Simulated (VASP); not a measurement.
# AlN (P6_3mc) in VASP: further runs

AlN is run at these levels: PBE; tasks: single point.

Program: VASP 6.6.1. These are calculated values, not measurements. Logs are shortened: lines on timing, memory, paths and dates and some standing lists are left out, and cuts for length are marked.

## (1) The cell of the first run

It takes space group P6_3mc (No. 186, hexagonal). Conventional cell: a = 3.110 Å, b = 3.110 Å, c = 4.980 Å, α = 90.00°, β = 90.00°, γ = 120.00°. Al (site symmetry 3m) has 4 N at 1.88 to 1.90 Å within 2.5 Å. N (site symmetry 3m) has 4 Al at 1.88 to 1.90 Å within 2.5 Å.

## (2) Single point, PBE

The input, INCAR:

```
ALGO = Normal ; EDIFF = 1E-6
ENCUT = 600 ; GGA = PE
GGA_COMPAT = False ; ISIF = 2
ISMEAR = 0 ; LASPH = True
LCHARG = True ; LELF = True
LREAL = False ; LVHAR = True
LWAVE = False ; NBANDS = 16
NELM = 120 ; PREC = Accurate
SIGMA = 0.02
```

The input, KPOINTS:

```
k-points
0
Gamma
  9 9 6
```

The input, POSCAR:

```
AlN
1.0
    3.1100000000      0.0000000000      0.0000000000
   -1.5550000000      2.6933390000      0.0000000000
    0.0000000000      0.0000000000      4.9800000000
Al N
2 2
Direct
    0.3333333000      0.6666667000      0.0000000000
    0.6666667000      0.3333333000      0.5000000000
    0.3333333000      0.6666667000      0.3770000000
    0.6666667000      0.3333333000      0.8770000000
```

Potentials or basis: VASP PAW PBE potentials, release 64 (Al, N).

Run with:

```sh
> cat potpaw_PBE.64/Al/POTCAR potpaw_PBE.64/N/POTCAR > POTCAR
> mpirun -np 1 vasp_std > vasp.out
```

OUTCAR:

```text
EDIFF = 1E-6
   ENCUT = 600
   GGA = PE
   ISIF = 2
   ISMEAR = 0
   LASPH = True
   LREAL = False
   NELM = 120
   PREC = Accurate

 ion  position               nearest neighbor table
   1  0.333  0.667  0.000-   3 1.88   4 1.90   4 1.90   4 1.90   2 3.07   2 3.07   2 3.07   2 3.07
                             2 3.07   2 3.07
   2  0.667  0.333  0.500-   4 1.88   3 1.90   3 1.90   3 1.90   1 3.07   1 3.07   1 3.07   1 3.07
                             1 3.07   1 3.07
   3  0.333  0.667  0.377-   1 1.88   2 1.90   2 1.90   2 1.90
   4  0.667  0.333  0.877-   2 1.88   1 1.90   1 1.90   1 1.90

  LATTYP: Found a hexagonal cell.
 ALAT       =     3.1100000000
 C/A-ratio  =     1.6012861736

  Lattice vectors:

 A1 = (   3.1100000000,   0.0000000000,   0.0000000000)
 A2 = (  -1.5550000000,   2.6933390000,   0.0000000000)
 A3 = (   0.0000000000,   0.0000000000,   4.9800000000)

Analysis of symmetry for initial positions (statically):
=====================================================================
 Subroutine PRICEL returns:
 Original cell was already a primitive cell.

 Routine SETGRP: Setting up the symmetry group for a
 hexagonal supercell.

 Subroutine GETGRP returns: Found 12 space group operations
 (whereof  6 operations were pure point group operations)
 out of a pool of 24 trial point group operations.

The static configuration has the point symmetry C_3v.
 The point group associated with its full space group is C_6v.

Analysis of symmetry for dynamics (positions and initial velocities):
=====================================================================
 Subroutine PRICEL returns:
 Original cell was already a primitive cell.

 Routine SETGRP: Setting up the symmetry group for a
 hexagonal supercell.

 Subroutine GETGRP returns: Found 12 space group operations
 (whereof  6 operations were pure point group operations)
 out of a pool of 24 trial point group operations.

The dynamic configuration has the point symmetry C_3v.
 The point group associated with its full space group is C_6v.

 Subroutine INISYM returns: Found 12 space group operations
 (whereof  6 operations are pure point group operations),
 and found     1 'primitive' translations

----------------------------------------------------------------------------------------

                                     Primitive cell

  volume of cell :      41.7139

[... 94 lines left out ...]
   EDIFFG = 0.1E-04   stopping-criterion for IOM
   NSW    =      0    number of steps for IOM
   IBRION =     -1    ionic relax: 0-MD 1-quasi-New 2-CG
   NFREE  =      0    steps in history (QN), initial steepest desc. (CG)
   ISIF   =      2    stress and relaxation
   ISYM   =      2    0-nonsym 1-usesym 2-fastsym
   POTIM  = 0.5000    time-step for ionic-motion
   TEBEG  =    0.0;   TEEND  =   0.0 temperature during run
   PSTRESS=    0.0 pullay stress
   NELECT =      16.0000    total number of electrons
   NUPDOWN=      -1.0000    fix difference up-down
   EMIN   =  10.00;   EMAX   =-10.00  energy-range for DOS
   EFERMI =   0.00;   METHOD = LEGACY
   ISMEAR =     0;   SIGMA  =   0.02  broadening in eV -4-tet -1-fermi 0-gaus
   EFERMI_NEDOS =   21; number of points for ismear=-14 and -15
   IALGO  =     38    algorithm
   IMIX   =      4    mixing-type and parameters
     AMIX     =   0.40;   BMIX     =  1.00
     AMIX_MAG =   1.60;   BMIX_MAG =  1.00
  volume/ion in A,a.u.               =      10.43        70.37
  Fermi-wavevector in a.u.,A,eV,Ry     =   1.189473  2.247778 19.250148  1.414846
  Thomas-Fermi vector in A             =   2.325579
   LORBIT       =      0    0 simple, 1 ext, 2 COOP (PROOUT), +10 PAW based schemes
   GGA     = PE    functional components
   LHFCALC =     F    Hartree Fock is set to
   AEXX    =    0.0000 exact exchange contribution
   IVDW    =     0    specifies the selected vdW correction
   LEPSILON=     F    determine dielectric tensor
   LRPA    =     F    only Hartree local field effects (RPA)
 non-spin polarized calculation
 Gauss-broadening in eV      SIGMA  =   0.02
  energy-cutoff  :      600.00
  volume of cell :       41.71
 maximum number of plane-waves:      1412
 NGX is ok and might be reduce to    28

 number of electron      16.0000002 magnetization

 Free energy of the ion-electron system (eV)
  ---------------------------------------------------
  ext. energy  EPLUGINS =         0.00000000
  ---------------------------------------------------
  free energy    TOTEN  =       -29.76572169 eV

  energy without entropy =      -29.76572169  energy(sigma->0) =      -29.76572169

 E-fermi :   6.2427     XC(G=0): -10.9163

 val. band max:        6.0907133059   @ k =   0.0000   0.0000   0.0000
 cond. band min:      10.3795098564   @ k =   0.0000   0.0000   0.0000
 fundamental gap:      4.2887965505
 Fermi energy:         6.2426793087

 k-point     1 :       0.0000    0.0000    0.0000
  band No.  band energies     occupation
      1      -9.0305      2.00000
      2      -6.8768      2.00000
      3       0.1402      2.00000
      4       5.3327      2.00000
      5       5.3327      2.00000
      6       5.9829      2.00000
[... 433 lines left out ...]
      3       1.4728      2.00000
      4       1.9925      2.00000
      5       1.9925      2.00000
      6       3.4976      2.00000
[... 8 lines left out ...]
     15      19.3183      0.00000
     16      21.2469      0.00000

 [... further k-points ...]

------------------------ aborting loop because EDIFF is reached ----------------------------------------

  FORCE on cell =-STRESS in cart. coord.  units (eV):
  Direction    XX          YY          ZZ          XY          YZ          ZX
  --------------------------------------------------------------------------------------
  -------------------------------------------------------------------------------------
  Total        0.7063638      0.7063638      1.6299985      0.0000000      0.0000000      0.0000000
  in kB       27.1305288     27.1305286     62.6061568      0.0000000      0.0000000      0.0000000
  external PRESSURE =      38.9557381 kB  Pullay stress =       0.0000000 kB

 VOLUME and BASIS-vectors are now :
 -----------------------------------------------------------------------------
  energy-cutoff  :      600.00
  volume of cell :       41.71
      direct lattice vectors                 reciprocal lattice vectors
     3.110000000  0.000000000  0.000000000     0.321543408  0.185643174  0.000000000
    -1.555000000  2.693339000  0.000000000     0.000000000  0.371286348  0.000000000
     0.000000000  0.000000000  4.980000000     0.000000000  0.000000000  0.200803213

 POSITION                                       TOTAL-FORCE (eV/Angst)
 -----------------------------------------------------------------------------------
     -0.00000      1.79556      0.00000         0.000000      0.000000     -0.329287
      1.55500      0.89778      2.49000        -0.000000     -0.000000     -0.329287
     -0.00000      1.79556      1.87746        -0.000000      0.000000      0.329287
      1.55500      0.89778      4.36746         0.000000      0.000000      0.329287
 -----------------------------------------------------------------------------------
    total drift:                               -0.000087      0.000050      0.000664

  FREE ENERGIE OF THE ION-ELECTRON SYSTEM (eV)
  ---------------------------------------------------
  free  energy   TOTEN  =       -29.7657216868 eV

  energy  without entropy=      -29.7657216868  energy(sigma->0) =      -29.76572169
```

OSZICAR:

```text
N       E                     dE             d eps       ncg     rms          rms(c)
DAV:   1     0.456972684317E+02    0.45697E+02   -0.78749E+03  1536   0.100E+03
DAV:   2    -0.307072016014E+02   -0.76404E+02   -0.69762E+02  2104   0.207E+02
DAV:   3    -0.345030960002E+02   -0.37959E+01   -0.37860E+01  2016   0.495E+01
DAV:   4    -0.345262881038E+02   -0.23192E-01   -0.23191E-01  1840   0.408E+00
DAV:   5    -0.345265879209E+02   -0.29982E-03   -0.29981E-03  2016   0.463E-01    0.122E+01
DAV:   6    -0.297496517992E+02    0.47769E+01   -0.10666E+01  1912   0.249E+01    0.414E+00
DAV:   7    -0.297778345398E+02   -0.28183E-01   -0.73085E-01  1648   0.605E+00    0.293E+00
DAV:   8    -0.297702478904E+02    0.75866E-02   -0.61117E-02  1712   0.241E+00    0.567E-01
DAV:   9    -0.297651950023E+02    0.50529E-02   -0.11965E-02  2056   0.832E-01    0.245E-01
DAV:  10    -0.297658261044E+02   -0.63110E-03   -0.24550E-03  1704   0.316E-01    0.140E-01
DAV:  11    -0.297657180922E+02    0.10801E-03   -0.24514E-04  1768   0.126E-01    0.317E-02
DAV:  12    -0.297657217165E+02   -0.36243E-05   -0.13939E-05  1800   0.290E-02    0.822E-03
DAV:  13    -0.297657216868E+02    0.29671E-07   -0.53851E-06  1760   0.193E-02
   1 F= -.29765722E+02 E0= -.29765722E+02  d E =-.195970E-29
```

stdout:

```text
POSCAR found type information on POSCAR AlN
 POSCAR found :  2 types and       4 ions
 scaLAPACK will be used
 LDA part: xc-table for (Slater+PW92), standard interpolation
 POSCAR, INCAR and KPOINTS ok, starting setup
 FFT: planning ... GRIDC
 FFT: planning ... GRID_SOFT
 FFT: planning ... GRID
 WAVECAR not read
 entering main loop
```

It took 40 s on 1 thread of Intel Xeon 8481C, shared host; peak memory 0.19 GiB.

What came out:

* Free energy: -29.7657 eV
* Pressure: 3.9 GPa
* Largest force: 0.329 eV/Å
* Band gap on the k mesh: 4.29 eV

Forces in eV/Å, atoms in the order of the input:
```
Al   0.000  0.000 -0.329
Al   0.000  0.000 -0.329
N    0.000  0.000  0.329
N    0.000  0.000  0.329
```

Caveat: the cell stands under pressure. A k mesh can miss the band edges.

## (3) Single point, PBE

The input, INCAR:

```
PREC     = Accurate       # precision mode
ENCUT    = 600            # plane-wave cutoff, eV
EDIFF    = 1E-6           # SCF threshold, eV
ISMEAR   = 0              # smearing method
SIGMA    = 0.02           # smearing width, eV
LREAL    = F              # projectors in reciprocal space
LASPH    = T              # aspherical terms in the spheres
NELM     = 120            # most SCF steps
ALGO     = Normal         # electronic algorithm
ISIF     = 2              # what is computed and relaxed
LWAVE    = F              # write WAVECAR
LCHARG   = F              # write CHGCAR
GGA      = PE             # functional
NBANDS   = 16             # bands
GGA_COMPAT= F
```

The input, KPOINTS:

```
Automatic mesh
0
Gamma
  9 9 6
```

The input, POSCAR:

```
AlN
1.0
    3.1099999967      0.0000000000      0.0000000000
   -1.5549999983      2.6933390029      0.0000000000
    0.0000000000      0.0000000000      4.9800000000
Al N
2 2
Direct
    0.3333333333      0.6666666667      0.0000000000
    0.6666666667      0.3333333333      0.5000000000
    0.3333333333      0.6666666667      0.3770000000
    0.6666666667      0.3333333333      0.8770000000
```

Potentials or basis: VASP PAW PBE potentials, release 64 (Al, N).

Run with:

```sh
> cat potpaw_PBE.64/Al/POTCAR potpaw_PBE.64/N/POTCAR > POTCAR
> mpirun -np 1 vasp_std > vasp.out
```

OUTCAR:

```text
PREC = Accurate
   ENCUT = 600
   EDIFF = 1E-6
   ISMEAR = 0
   LREAL = F
   LASPH = T
   NELM = 120
   ISIF = 2
   GGA = PE

 ion  position               nearest neighbor table
   1  0.333  0.667  0.000-   3 1.88   4 1.90   4 1.90   4 1.90   2 3.07   2 3.07   2 3.07   2 3.07
                             2 3.07   2 3.07
   2  0.667  0.333  0.500-   4 1.88   3 1.90   3 1.90   3 1.90   1 3.07   1 3.07   1 3.07   1 3.07
                             1 3.07   1 3.07
   3  0.333  0.667  0.377-   1 1.88   2 1.90   2 1.90   2 1.90
   4  0.667  0.333  0.877-   2 1.88   1 1.90   1 1.90   1 1.90
[... 661 lines left out ...]
  --------------------------------------------------------------------------------------
  -------------------------------------------------------------------------------------
  Total        0.7063615      0.7063615      1.6299972      0.0000000      0.0000000      0.0000000
  in kB       27.1304403     27.1304403     62.6061075      0.0000000      0.0000000      0.0000000
  external PRESSURE =      38.9556627 kB  Pullay stress =       0.0000000 kB

 VOLUME and BASIS-vectors are now :
 -----------------------------------------------------------------------------
  energy-cutoff  :      600.00
  volume of cell :       41.71
      direct lattice vectors                 reciprocal lattice vectors
     3.109999997  0.000000000  0.000000000     0.321543409  0.185643174  0.000000000
    -1.554999998  2.693339003  0.000000000     0.000000000  0.371286347  0.000000000
     0.000000000  0.000000000  4.980000000     0.000000000  0.000000000  0.200803213

 POSITION                                       TOTAL-FORCE (eV/Angst)
 -----------------------------------------------------------------------------------
     -0.00000      1.79556      0.00000        -0.000000     -0.000000     -0.329287
      1.55500      0.89778      2.49000         0.000000      0.000000     -0.329287
     -0.00000      1.79556      1.87746        -0.000000      0.000000      0.329287
      1.55500      0.89778      4.36746         0.000000     -0.000000      0.329287
 -----------------------------------------------------------------------------------
    total drift:                               -0.000000      0.000000      0.000663

  FREE ENERGIE OF THE ION-ELECTRON SYSTEM (eV)
  ---------------------------------------------------
  free  energy   TOTEN  =       -29.7657223233 eV

  energy  without entropy=      -29.7657223233  energy(sigma->0) =      -29.76572232
```

OSZICAR:

```text
N       E                     dE             d eps       ncg     rms          rms(c)
DAV:   1     0.456972684657E+02    0.45697E+02   -0.78749E+03  1536   0.100E+03
DAV:   2    -0.307072019967E+02   -0.76404E+02   -0.69762E+02  2104   0.207E+02
DAV:   3    -0.345030964262E+02   -0.37959E+01   -0.37860E+01  2016   0.495E+01
DAV:   4    -0.345262885299E+02   -0.23192E-01   -0.23191E-01  1840   0.408E+00
DAV:   5    -0.345265883470E+02   -0.29982E-03   -0.29981E-03  2016   0.463E-01    0.122E+01
DAV:   6    -0.297496523647E+02    0.47769E+01   -0.10666E+01  1912   0.249E+01    0.414E+00
DAV:   7    -0.297778351297E+02   -0.28183E-01   -0.73085E-01  1648   0.605E+00    0.293E+00
DAV:   8    -0.297702485251E+02    0.75866E-02   -0.61117E-02  1712   0.241E+00    0.567E-01
DAV:   9    -0.297651956354E+02    0.50529E-02   -0.11965E-02  2056   0.832E-01    0.245E-01
DAV:  10    -0.297658267395E+02   -0.63110E-03   -0.24550E-03  1704   0.316E-01    0.140E-01
DAV:  11    -0.297657187286E+02    0.10801E-03   -0.24514E-04  1776   0.126E-01    0.317E-02
DAV:  12    -0.297657223528E+02   -0.36243E-05   -0.13939E-05  1808   0.290E-02    0.822E-03
DAV:  13    -0.297657223233E+02    0.29578E-07   -0.53852E-06  1760   0.193E-02
   1 F= -.29765722E+02 E0= -.29765722E+02  d E =-.195969E-29
```

stdout:

```text
POSCAR found type information on POSCAR AlN
 POSCAR found :  2 types and       4 ions
 scaLAPACK will be used
 LDA part: xc-table for (Slater+PW92), standard interpolation
 POSCAR, INCAR and KPOINTS ok, starting setup
 FFT: planning ... GRIDC
 FFT: planning ... GRID_SOFT
 FFT: planning ... GRID
 WAVECAR not read
 entering main loop
```

Wall time 35 s (1 thread of Intel Xeon 8481C, shared host); peak memory 0.19 GiB.

Results:

* Free energy: -29.7657 eV
* Pressure: 3.9 GPa
* Largest force: 0.329 eV/Å
* Band gap on the k mesh: 4.29 eV

Forces in eV/Å, atoms in the order of the input:
```
Al   0.000  0.000 -0.329
Al   0.000  0.000 -0.329
N    0.000  0.000  0.329
N    0.000  0.000  0.329
```

Caveat: the cell stands under pressure. A k mesh can miss the band edges.
